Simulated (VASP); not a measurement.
Lu: single point with LDA

Crystal: Lu.

```
CELL_PARAMETERS angstrom
-1.48579 1.48579 1.48579
1.48579 -1.48579 1.48579
1.48579 1.48579 -1.48579
ATOMIC_POSITIONS crystal
Lu 0.00000 0.00000 0.00000
```

This isn't the form of Lu at room conditions, which is hcp.

```yaml
Program: VASP 6.6.1
Task: single point
Functional: LDA
Potentials_or_basis: VASP PAW PBE potentials, release 64 (Lu)
Cutoff: 520 eV
k_mesh: 14 × 14 × 14
Occupations: fermi-dirac, width 0.1 eV
Spin: no spin polarisation
Dipole_correction: no
Further_INCAR_settings: ALGO = Normal; EDIFF = 1e-07; NBANDS = 18
```

```
Pressure               : 117.9 GPa
Band gap on the k mesh : zero (an odd number of electrons rules out a gap without spin polarisation)
```

Levels at points of the mesh, in eV from the Fermi level:
| k point | band 9 | band 10 | band 11 | band 12 | band 13 | band 14 | band 15 | band 16 | band 17 | band 18 |
| --- | --- | --- | --- | --- | --- | --- | --- | --- | --- | --- |
| (0.00, 0.00, 0.00) | -4.46 | -4.46 | -4.46 | -4.29 | 2.82 | 2.82 | 2.82 | 7.50 | 7.50 | 17.22 |
| (0.50, 0.00, 0.00) | -4.58 | -4.49 | -4.48 | -4.39 | -1.14 | 7.18 | 8.22 | 9.88 | 14.60 | 15.66 |
| (0.50, 0.50, 0.50) | -4.72 | -4.72 | -4.41 | -4.41 | -4.41 | 13.52 | 13.52 | 13.52 | 15.22 | 15.22 |

It took 36 s on 1 thread of AMD EPYC 7R43 64-Core Processor (Zen 3), on a shared host, peak memory 0.11 GiB.

Caveat: the cell stands under pressure; the PAW data sets were made with another functional, which shifts forces and pressure a little; spin-orbit coupling is left out, which moves the levels of the heavy elements.
